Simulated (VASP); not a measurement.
SnO, 4 atoms in the cell. Symmetry: C2/m, No. 12, monoclinic system. The conventional cell has a = 5.382 Å, b = 5.382 Å, c = 4.753 Å, α = 90.00°, β = 90.00°, γ = 90.00°. Sn (site symmetry m) has 4 O at 2.17 to 2.28 Å within 2.9 Å. O (site symmetry 2) has 4 Sn at 2.17 to 2.28 Å and 4 O at 2.66 to 2.72 Å within 2.9 Å.  This cell differs from its parent crystal: atoms displaced along a vibrational mode.

| Property | Result |
| --- | --- |
| Program | VASP 6.6.1 |
| Task | single point |
| Functional | PBEsol |
| Potentials or basis | VASP PAW PBE potentials, release 64 (Sn_d, O) |
| Cutoff | 520 eV |
| k mesh | 12 × 12 × 10 |
| Occupations | gaussian, width 0.15 eV |
| Spin | no spin polarisation |
| Dipole correction | no |
| Further INCAR settings | ALGO = Normal; EDIFF = 1e-06; NBANDS = 28 |

Potentials or basis: VASP PAW PBE potentials, release 64 (Sn_d, O).

Run with:

```sh
$ cat potpaw_PBE.64/Sn_d/POTCAR potpaw_PBE.64/O/POTCAR > POTCAR
$ mpirun -np 1 vasp_std > vasp.out
```

Hardware: 1 thread of Intel(R) Xeon(R) Platinum 8275CL CPU @ 3.00GHz (Skylake/Cascade Lake) (shared host).

Question: Estimate the wall time of this run.

Answer: Run time: 10 min on 1 thread of Intel(R) Xeon(R) Platinum 8275CL CPU @ 3.00GHz (Skylake/Cascade Lake), on a shared host, peak memory 0.65 GiB. Counts: scf iterations 14, k points 398.
